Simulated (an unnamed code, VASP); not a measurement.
## One calculation of In, two programs

```
CELL_PARAMETERS angstrom
-1.66170 1.66170 2.54179
1.66170 -1.66170 2.54179
1.66170 1.66170 -2.54179
ATOMIC_POSITIONS crystal
In 0.00000 0.00000 0.00000
```

Change from the starting cell: volume scaled by 1.06, PAW files.

Alike in both runs: task electric field gradients; functional r2SCAN; k mesh 14 × 14 × 14; occupations fermi-dirac, width 0.03 eV; no spin polarisation.

```csv
,VASP,unnamed code
version,VASP 6.6.1,unnamed code
potentials or method,"VASP PAW PBE potentials, release 64 (In_d)","PAW with the unnamed code's default frozen-core files, scalar-relativistic"
plane-wave cutoff (eV),520,500
valence electrons in the cell,13,13
```

|  | VASP | unnamed code | unnamed code less VASP |
| --- | --- | --- | --- |
| pressure (GPa) | -2.4 | -2.4 | -0.01 |
| traceless stress, the component that is largest in VASP (GPa) | 0.27 | 0.27 | -0.001 |
| size of Vzz on the site where it differs most (V/Å²) | 25.7 | 26.7 | +0.96 |

VASP's potentials were made for PBE, not for r2SCAN. The functional is the same, so the differences come from potentials, cutoffs and numerics.

Run times:

- unnamed code: 13 s of wall time on 1 thread of an Arm Neoverse V1, started by `dft run input.yaml --threads 1 --pin off --max-ram 2048MiB --backend cpu --events-out ev --progress --plain --runs-dir out`.

Each run was timed once on a shared host, so it is rough. A run may also have computed things that aren't shown. The unnamed code was a development build. These times show the scale of the cost.
